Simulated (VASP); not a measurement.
Wanted: the native input for a VASP 6.6.1 run.

| Item | Value |
| --- | --- |
| Task | single point |
| Functional | PBE |
| Potentials or basis | VASP PAW PBE potentials, release 64 (Sc_sv, Cd) |
| Cutoff | 400 eV |
| k mesh | 3 × 4 × 1, shifted |
| Occupations | fermi-dirac, width 0.1 eV |
| Spin | no spin polarisation |
| Dipole correction | no |
| Further INCAR settings | ALGO = Normal; EDIFF = 1e-06; NBANDS = 57; NELMDL = -8 |

The structure of ScCd3 lies in POSCAR:

```
ScCd3
1.0
   -6.3422810000      0.0000000000      0.0000000000
   -0.0066970000      4.8716350000      0.0000000000
    0.0000000000      0.0000000000    -16.9712330000
Sc Cd
2 6
Direct
    0.5583730000      0.7329910000      0.8144560000
    0.1089330000      0.3003720000      0.7145350000
    0.8687670000      0.7894390000      0.9680430000
    0.8990280000      0.2547990000      0.8740180000
    0.1080050000      0.7427250000      0.8203520000
    0.3954560000      0.2608240000      0.8672010000
    0.3677480000      0.7186250000      0.9656990000
    0.6190280000      0.2055090000      0.7121840000
```

The input as run:

INCAR

```
PREC = Accurate ; ENCUT = 400
EDIFF = 1E-6 ; ISMEAR = -1
SIGMA = 0.1 ; LREAL = F
LASPH = T ; NELM = 120
ALGO = Normal ; ISIF = 2
LWAVE = F ; LCHARG = T
GGA = PE ; LELF = T
LVHAR = T ; NBANDS = 57
GGA_COMPAT = F ; NELMDL = -8
```

KPOINTS

```
Automatic mesh
0
Gamma
  3 4 1
  0 0.5 0
```

Potentials or basis: VASP PAW PBE potentials, release 64 (Sc_sv, Cd).

Run with:

```bash
$ cat potpaw_PBE.64/Sc_sv/POTCAR potpaw_PBE.64/Cd/POTCAR > POTCAR
$ mpirun -np 1 vasp_std > vasp.out
```

It gave:

| Quantity | Value |
| --- | --- |
| Largest force | 1.885 eV/Å |
| Band gap on the k mesh | zero (bands 47 and 48 overlap by 0.18 eV) |

Caveat: there is no dipole correction, which matters where the two faces differ.

Run time: 3.7 min on 1 thread of Intel(R) Xeon(R) Processor (Emerald Rapids), on a shared host, peak memory 0.44 GiB.
